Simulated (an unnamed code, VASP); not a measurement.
Two plane-wave programs on GaAs

File POSCAR:

```
GaAs
1.0
    0.0000000000      2.5094205343      2.5094205343
    2.5094205343      0.0000000000      2.5094205343
    2.5094205343      2.5094205343      0.0000000000
Ga As
1 1
Direct
    0.0000000000      0.0000000000      0.0000000000
    0.5000000000      0.5000000000      0.5000000000
```

File INCAR.step1:

```
  ALGO = Normal
  EDIFF = 1E-4
  ENCUT = 600
  GGA = PE
  ISMEAR = -1
  LASPH = T
  LCHARG = F
  LREAL = F
  LWAVE = T
  NELM = 80
  PREC = Accurate
  SIGMA = 0.1
```

INCAR.step2

```
  ALGO = Normal
  EDIFF = 1E-7
  EDIFFG = -0.005
  ENCUT = 600
  IBRION = 2
  ISIF = 3
  ISMEAR = -1
  ISTART = 1
  LASPH = T
  LCHARG = F
  LMIXTAU = T
  LREAL = F
  LWAVE = F
  METAGGA = R2SCAN
  NELM = 80
  NSW = 60
  PREC = Accurate
  SIGMA = 0.1
```

File KPOINTS:

```
k-points
0
Gamma
  15 15 15
```

Input for the unnamed code:

```yaml
crystal:
  lattice:
    - [0.0, 2.5094205343, 2.5094205343]
    - [2.5094205343, 0.0, 2.5094205343]
    - [2.5094205343, 2.5094205343, 0.0]
  atoms:
    - { symbol: Ga, position: [0.0, 0.0, 0.0] }
    - { symbol: As, position: [0.5, 0.5, 0.5] }
kpoints:
  mp_grid: { grid: [15, 15, 15] }
scf:
  occupations: { method: fermi_dirac, width: 0.1 }
hamiltonian:
  xc: r2scan
  pseudopotentials: { kind: paw }
output:
  forces: true
  stress: true
relax:
  f_tol: 0.005
  max_steps: 40
  cell: {}
```

Alike in both runs: task relaxation of cell and atoms; functional r2SCAN; k mesh 15 × 15 × 15; occupations fermi-dirac, width 0.1 eV; no spin polarisation.

|  | VASP | unnamed code |
| --- | --- | --- |
| version | VASP 6.6.1 | unnamed code |
| potentials or method | VASP PAW PBE potentials, release 64 (Ga_d, As) | PAW with the unnamed code's default frozen-core files, scalar-relativistic |
| plane-wave cutoff (eV) | 600 | 500 |
| valence electrons in the cell | 18 | 28 |

```csv
,VASP,unnamed code,unnamed code less VASP
relaxed volume (Å³/atom),18.94,18.93,-0.014
relaxed cell length with the largest relative difference (Å),3.770,3.769,-0.0009
```

VASP's potentials were made for PBE, not for r2SCAN. VASP's potentials hold 18 valence electrons a cell and the unnamed code's 28, so a difference there can come from the potentials and not from the codes.

Noted on VASP's run: the volume moved by over 15 %.

How long it took:

- unnamed code: 33 s of wall time on 1 thread of an Intel Xeon Platinum 8488C (Sapphire Rapids), started by `dft run input.yaml --threads 1 --pin off --max-ram 2048MiB --backend cpu --events-out ev --progress --plain --runs-dir out`.

Each time is that of a single run on a shared host, so it is rough. The unnamed code's time covers its whole relaxation, of 6 steps. The unnamed code was a development build. These times show the scale of the cost.
